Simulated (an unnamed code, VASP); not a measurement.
## One calculation of GaN, two programs

```
CELL_PARAMETERS angstrom
0.00000 2.04990 2.04990
2.04990 0.00000 2.04990
2.04990 2.04990 0.00000
ATOMIC_POSITIONS crystal
Ga 0.50000 0.50000 0.50000
N 0.00000 0.00000 0.00000
```

Change from the starting cell: hydrostatic strain -2.8%.

Alike in both runs: task single point; functional r2SCAN; k mesh 10 × 10 × 10; no spin polarisation.

|  | VASP | unnamed code |
| --- | --- | --- |
| version | VASP 6.6.1 | unnamed code |
| potentials or method | VASP PAW PBE potentials, release 64 (Ga_d, N_h) | plane waves, PAW |
| plane-wave cutoff (eV) | 1460 | 500 |
| occupations | gaussian, width 0.01 eV | fixed |
| valence electrons in the cell | 18 | 18 |

VASP gave:

* gap on the k mesh at the Fermi level (eV): 1.77
* pressure (GPa): 26.5

**Question.** Which values does the unnamed code return?

**Answer.** gap on the k mesh at the Fermi level (eV): 1.80; pressure (GPa): 24.9.

VASP's potentials were made for PBE, not for r2SCAN.

Run times:

|  | VASP | unnamed code |
| --- | --- | --- |
| wall time | not given | 1.8 s |
| run on | 1 core | 4 threads |
| processor | AMD EPYC 7R13 (Zen 3) | Arm Neoverse N1 |
| launch command | `mpirun -np 1 vasp_std > vasp.out` | `dft run input.yaml --threads 4 --pin off --max-ram 3686MiB --backend cpu --events-out ev --progress --plain --runs-dir out` |

Each time is that of a single run on a host shared with other jobs, which can slow it. A time includes anything else that the run computed. The unnamed code was a development build.
